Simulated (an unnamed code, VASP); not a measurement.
## ScCu in VASP and in the unnamed code

INCAR

```
  ALGO = Normal
  EDIFF = 1E-8
  ENCUT = 520
  GGA = CA
  ISIF = 2
  ISMEAR = -1
  LASPH = T
  LCHARG = F
  LEFG = T
  LREAL = F
  LWAVE = F
  NBANDS = 18
  NELM = 60
  PREC = Accurate
  SIGMA = 0.05
```

The input KPOINTS:

```
k-points
0
Gamma
  11 11 11
```

POSCAR

```
ScCu
1.0
    3.1908800000      0.0000000000      0.0000000000
    0.0000000000      3.1908800000      0.0000000000
    0.0000000000      0.0000000000      3.2560000000
Sc Cu
1 1
Direct
    0.5000000000      0.5000000000      0.5000000000
    0.0000000000      0.0000000000      0.0000000000
```

Input for the unnamed code:

```yaml
crystal:
  lattice:
    - [3.19088, 0.0, 0.0]
    - [0.0, 3.19088, 0.0]
    - [0.0, 0.0, 3.256]
  atoms:
    - { symbol: Sc, position: [0.5, 0.5, 0.5] }
    - { symbol: Cu, position: [0.0, 0.0, 0.0] }
kpoints:
  mp_grid: { grid: [11, 11, 11] }
scf:
  occupations: { method: fermi_dirac, width: 0.05 }
hamiltonian:
  xc: lda
  pseudopotentials: { kind: all_electron, datasets: crystal }
output:
  forces: true
  stress: true
  eigenvalues: true
  efg: { contact_densities: true }
```

Change from the starting cell: equal xx and yy strain of -2 %, crystal datasets.

Alike in both runs: task electric field gradients; functional LDA; k mesh 11 × 11 × 11; occupations fermi-dirac, width 0.05 eV; no spin polarisation.

|  | VASP | unnamed code |
| --- | --- | --- |
| version | VASP 6.6.1 | unnamed code |
| potentials or method | VASP PAW LDA potentials, release 64 (Sc_sv, Cu), cutoff 520 eV | all-electron PAW with datasets made for the crystal, scalar-relativistic |

```tsv
	VASP	unnamed code	unnamed code less VASP
pressure (GPa)	-3.8	-4.3	-0.50
traceless stress, the component that is largest in VASP (GPa)	-0.55	-0.55	-0.001
size of Vzz on the site where it differs most (V/Å²)	1.1	0.9	-0.21
```

LDA's correlation is that of Perdew and Zunger in VASP and of Perdew and Wang (1992) in the unnamed code. The unnamed code ran all-electron here, and VASP with PAW potentials.

Cost of the runs:

- unnamed code: 14 s of wall time on 1 thread of an Intel Xeon Platinum 8488C (Sapphire Rapids), started by `dft run input.yaml --threads 1 --pin off --max-ram 3072MiB --backend cpu --events-out ev --progress --plain --runs-dir out`.

Each run was timed once on a host shared with other jobs, which can slow it. A run may also have computed things that aren't shown. The unnamed code was a development build.
